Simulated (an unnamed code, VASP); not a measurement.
# Two plane-wave programs on PbS

Contents of INCAR:

```
SYSTEM = PbS
PREC = Accurate
ENCUT = 600
EDIFF = 1E-6
ISMEAR = 0
SIGMA = 0.1
LREAL = .FALSE.
LASPH = .TRUE.
NELM = 100
ALGO = Normal
ISIF = 3
LWAVE = .FALSE.
LCHARG = .FALSE.
GGA = PE
IBRION = 2
NSW = 90
EDIFFG = -0.04
```

File KPOINTS:

```
regular mesh
0
G
  8 8 8
  0 0 0
```

The input POSCAR:

```
PbS
1.0
   -1.7410837700      1.7410837700      5.8915488300
    1.7410837700     -1.7410837700      5.8915488300
    1.7410837700      1.7410837700     -5.8915488300
Pb S
2 2
Direct
    0.5420000000      0.5420000000      0.0000000000
    0.2920000000      0.7920000000      0.5000000000
    0.9580000000      0.9580000000      0.0000000000
    0.7080000000      0.2080000000      0.5000000000
```

Input for the unnamed code:

```yaml
crystal:
  lattice:
    - [-1.74108377, 1.74108377, 5.89154883]
    - [1.74108377, -1.74108377, 5.89154883]
    - [1.74108377, 1.74108377, -5.89154883]
  atoms:
    - { symbol: Pb, position: [0.542, 0.542, 0.0] }
    - { symbol: Pb, position: [0.292, 0.792, 0.5] }
    - { symbol: S, position: [0.958, 0.958, 0.0] }
    - { symbol: S, position: [0.708, 0.208, 0.5] }
basis:
  ecutwfc: 420
kpoints:
  mp_grid: { grid: [8, 8, 8] }
hamiltonian:
  xc: pbe
scf:
  occupations: { method: gaussian, width: 0.1 }
  lower_state_search: "off"
output:
  forces: true
  stress: true
  eigenvalues: true
relax:
  adjacent_minimum: "off"
  f_tol: 0.04
  max_steps: 70
  cell: { stress_tol: 0.4 }
```

Alike in both runs: task relaxation of cell and atoms; functional PBE; k mesh 8 × 8 × 8; occupations gaussian, width 0.1 eV; no spin polarisation.

```csv
,VASP,unnamed code
version,VASP 6.6.1,unnamed code
potentials or method,"VASP PAW PBE potentials, release 64 (Pb_d, S), cutoff 600 eV","scalar-relativistic, plane waves, PAW"
valence electrons in the cell,40,40
```

The unnamed code gave:

- gap on the k mesh at the Fermi level, each at its own relaxed structure (eV): 0.81
- relaxed volume (Å³/atom): 27.19
- relaxed cell length with the largest relative difference (Å): 7.722

Task: Which values does VASP return?

Result: gap on the k mesh at the Fermi level, each at its own relaxed structure (eV): 0.83; relaxed volume (Å³/atom): 27.22; relaxed cell length with the largest relative difference (Å): 7.780.

Spin-orbit coupling is off throughout. Noted on VASP's run: the volume moved by over 15 %.

Time and hardware:

|  | unnamed code | VASP |
| --- | --- | --- |
| wall time | 256 s | not given |
| run on | 1 thread | 1 core |
| processor | Intel Xeon at 2.5 GHz (Skylake/Cascade Lake) | Intel Xeon 6975P-C (Granite Rapids) |
| launch command | `dft run input.yaml --threads 1 --pin off --max-ram 2560MiB --backend cpu --events-out ev --progress --plain --runs-dir out` | `mpirun -np 1 vasp_std > vasp.out` |

Each time is that of a single run on a shared host, so it is rough. The unnamed code's time covers its whole relaxation, of 10 steps. The unnamed code was a development build. These times show the scale of the cost.
